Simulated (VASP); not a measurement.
Si5PdW, 7 atoms in the cell. It takes space group P4/mmm (No. 123, tetragonal). The conventional cell has a = 4.082 Å, b = 4.082 Å, c = 6.578 Å, α = 90.00°, β = 90.00°, γ = 90.00°. Si (site symmetry 4/mmm) has 8 Si at 2.71 Å and 4 Pd at 2.89 Å and 2 W at 3.29 Å within 3.6 Å. Within 3.3 Å of Si (site symmetry 2mm) lie 2 W at 2.54 Å and 7 Si at 2.71 to 3.02 Å and 2 Pd at 2.71 Å. Within 3.6 Å of Pd (site symmetry 4/mmm) lie 12 Si at 2.71 to 2.89 Å. Within 3.3 Å of W (site symmetry 4/mmm) lie 10 Si at 2.54 to 3.29 Å. The cell was generated, and may not be a known phase.

| Property | Result |
| --- | --- |
| Program | VASP 6.6.1 |
| Task | single point |
| Functional | PBE |
| Potentials or basis | VASP PAW PBE potentials, release 64 (Si, Pd, W_sv) |
| Cutoff | 500 eV |
| k mesh | 4 × 4 × 3 |
| Occupations | gaussian, width 0.2 eV |
| Spin | no spin polarisation |
| Dipole correction | no |
| Further INCAR settings | ALGO = Normal; EDIFF = 1e-06; NBANDS = 31 |

Potentials or basis: VASP PAW PBE potentials, release 64 (Si, Pd, W_sv).

Command:

```sh
$ cat potpaw_PBE.64/Si/POTCAR potpaw_PBE.64/Pd/POTCAR potpaw_PBE.64/W_sv/POTCAR > POTCAR
$ mpirun -np 1 vasp_std > vasp.out
```

Hardware: 1 thread of Intel Xeon 8481C, on a shared host.

Q: Estimate the wall time of this run.

A: Run time: 37 s on 1 thread of Intel Xeon 8481C, on a shared host, peak memory 0.21 GiB. Counts: scf iterations 15, k points 12.
